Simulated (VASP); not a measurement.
The system is HfC.

```xyz
2
Lattice="3.0558 0.0000 0.0000 -1.5279 2.6464 0.0000 0.0000 0.0000 2.9823" Properties=species:S:1:pos:R:3 pbc="T T T"
Hf    0.0000    0.0000    0.0000
C     1.5279    0.8821    1.4911
```

| Quantity | Value |
| --- | --- |
| Program | VASP 6.6.1 |
| Task | relaxation of cell and atoms |
| Functional | PBEsol |
| Potentials or basis | VASP PAW PBE potentials, release 64 (Hf_pv, C) |
| Cutoff | 600 eV |
| k mesh | 12 × 12 × 10 |
| Occupations | gaussian, width 0.05 eV |
| Spin | no spin polarisation |

At the start: pressure 11.4 GPa; volume 12.06 Å³/atom.

**Question.** How do energy, volume and symmetry change on relaxing?

**Answer.** Over 5 steps the energy falls by 88.5 meV/atom and the volume is 12.78 Å³/atom (+6.0 %); space group P-6m2 (No. 187, to 0.1 Å) before and after.

The path:
```csv
step,energy change (eV),largest force (eV/Å),pressure (GPa),volume (Å³)
1,0.0000,0.0000,11.44,24.12
2,-0.1062,0.0000,-10.55,27.13
3,-0.1692,0.0000,-3.38,25.93
4,-0.1666,0.0000,4.22,25.15
5,-0.1770,0.0000,0.03,25.56
```

Final structure:
```
Hf C
1.0
     3.20202    0.00000    0.00000
    -1.60101    2.77303    0.00000
     0.00000    0.00000    2.87911
Hf C
1 1
Direct
  0.00000 0.00000 0.00000
  0.66667 0.33333 0.50000
```

Caveat: the PAW data sets were made with another functional, which shifts forces and pressure a little.

Cost: the PBEsol cell relaxation behind this (2 atoms in its input) took 54 s on one MPI rank of Intel Xeon 8481C. The command was `mpirun -np 1 vasp_std > vasp.out`. The host was shared, so the time is rough.
